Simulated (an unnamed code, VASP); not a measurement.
One calculation of NbCd3, two programs

File INCAR:

```
SYSTEM = NbCd3
  PREC = Accurate
  ENCUT = 520
  EDIFF = 1E-6
  ISMEAR = -1
  SIGMA = 0.05
  LREAL = .FALSE.
  LASPH = .TRUE.
  NELM = 80
  ALGO = Fast
  ISIF = 2
  LWAVE = .FALSE.
  LCHARG = .FALSE.
  GGA = PS
  NBANDS = 32
```

File KPOINTS:

```
regular mesh
0
G
  6 6 6
  0 0 0
```

POSCAR

```
NbCd3
1.0
    4.2150000000      0.0000000000      0.0000000000
    0.0000000000      4.2150000000      0.0000000000
    0.0000000000      0.0000000000      4.2150000000
Cd Nb
3 1
Direct
    0.5091940000      0.4963850000     -0.0189030000
    0.4918350000      0.0029060000      0.4987420000
    0.0017500000      0.4976670000      0.5085070000
    0.0089570000     -0.0075630000     -0.0073160000
```

File input.yaml:

```yaml
crystal:
  lattice:
    - [4.215, 0.0, 0.0]
    - [0.0, 4.215, 0.0]
    - [0.0, 0.0, 4.215]
  atoms:
    - { symbol: Cd, position: [0.509194, 0.496385, -0.018903] }
    - { symbol: Cd, position: [0.491835, 0.002906, 0.498742] }
    - { symbol: Cd, position: [0.00175, 0.497667, 0.508507] }
    - { symbol: Nb, position: [0.008957, -0.007563, -0.007316] }
kpoints:
  mp_grid: { grid: [6, 6, 6] }
scf:
  occupations: { method: fermi_dirac, width: 0.05 }
hamiltonian:
  xc: pbesol
  pseudopotentials: { kind: all_electron, lapw: { basis_error: 0.001 } }
output:
  forces: true
  stress: true
  eigenvalues: true
  populations: true
```

Change from the starting cell: atoms moved at random, drawn with an rms of 0.05 Å.

Alike in both runs: task single point; functional PBEsol; k mesh 6 × 6 × 6; occupations fermi-dirac, width 0.05 eV; no spin polarisation.

```csv
,VASP,unnamed code
version,VASP 6.6.1,unnamed code
potentials or method,"VASP PAW PBE potentials, release 64 (Cd, Nb_sv), cutoff 520 eV","all-electron LAPW, scalar-relativistic"
```

VASP gave:

```
gap on the k mesh at the Fermi level (eV)                     : none
pressure (GPa)                                                : 2.3
traceless stress, the component that is largest in VASP (GPa) : -0.18
rms of the force components (eV/Å)                            : 0.307
```

Q: Estimate the unnamed code's values.

A: gap on the k mesh at the Fermi level (eV): none; pressure (GPa): 1.7; traceless stress, the component that is largest in VASP (GPa): -0.17; rms of the force components (eV/Å): 0.300.

VASP's potentials were made for PBE, not for PBEsol. Atom by atom the forces differ by 0.008 eV/Å (rms over components). A gap of «none» marks a metal or a gap that the smearing closes. The unnamed code ran all-electron here, and VASP with PAW potentials.

Time and hardware:

- unnamed code: 111 s of wall time on 2 threads of an Arm Neoverse V2, started by `dft run input.yaml --threads 2 --pin off --max-ram 8192MiB --backend cpu --events-out ev --progress --plain --runs-dir out`.

Each run was timed once on a shared host, so it is rough. A run may also have computed things that aren't shown. The unnamed code was a development build.
